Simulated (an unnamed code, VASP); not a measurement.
# Two plane-wave programs on Ca

File INCAR:

```
SYSTEM = Ca
ALGO = Normal ; EDIFF = 1E-7
ENCUT = 520 ; GGA = CA
ISIF = 2 ; ISMEAR = -1
LASPH = .True. ; LCHARG = .False.
LREAL = .False. ; LWAVE = .False.
NBANDS = 11 ; NELM = 60
PREC = Accurate ; SIGMA = 0.1
```

The input KPOINTS:

```
k-points
0
Gamma
  10 10 10
  0 0 0
```

POSCAR

```
Ca
1.0
    0.0000000000      2.6714532750      2.6714532750
    2.6714532750      0.0000000000      2.6714532750
    2.6714532750      2.6714532750      0.0000000000
Ca
1
Direct
    0.0000000000      0.0000000000      0.0000000000
```

Input for the unnamed code:

```yaml
crystal:
  lattice:
    - [0.0, 2.671453275, 2.671453275]
    - [2.671453275, 0.0, 2.671453275]
    - [2.671453275, 2.671453275, 0.0]
  atoms:
    - { symbol: Ca, position: [0.0, 0.0, 0.0] }
hamiltonian:
  xc: lda
  pseudopotentials:
    kind: paw
    paw:
      Ca: "pseudopotentials/Ca.paw"
basis:
  ecutwfc: 500
  fft_grid_basis: typed
kpoints:
  mp_grid: { grid: [10, 10, 10], shift: [0, 0, 0] }
magnetization:
  spin_polarized: false
scf:
  occupations: { method: fermi_dirac, width: 0.1 }
  lower_state_search: "off"
output:
  stress: true
```

Alike in both runs: task single point; functional LDA; k mesh 10 × 10 × 10; occupations fermi-dirac, width 0.1 eV; no spin polarisation.

```csv
,VASP,unnamed code
version,VASP 6.6.1,unnamed code
potentials or method,"VASP PAW LDA potentials, release 64 (Ca_sv), cutoff 520 eV","plane waves (500 eV) with PAW, scalar-relativistic"
valence electrons in the cell,10,10
```

|  | VASP | unnamed code | unnamed code less VASP |
| --- | --- | --- | --- |
| pressure (GPa) | 0.0 | 0.0 | -0.01 |

LDA's correlation is that of Perdew and Zunger in VASP and of Perdew and Wang (1992) in the unnamed code.

Cost of the runs:

- unnamed code: 0.36 s of wall time on 2 threads of an Intel Xeon 6975P-C (Granite Rapids), started by `dft run input.yaml --threads 2 --pin off --max-ram 5120MiB --backend cpu --events-out ev --progress --plain --runs-dir out`.

Each time is that of a single run on a host shared with other jobs, which can slow it. A time includes anything else that the run computed. The unnamed code was a development build.
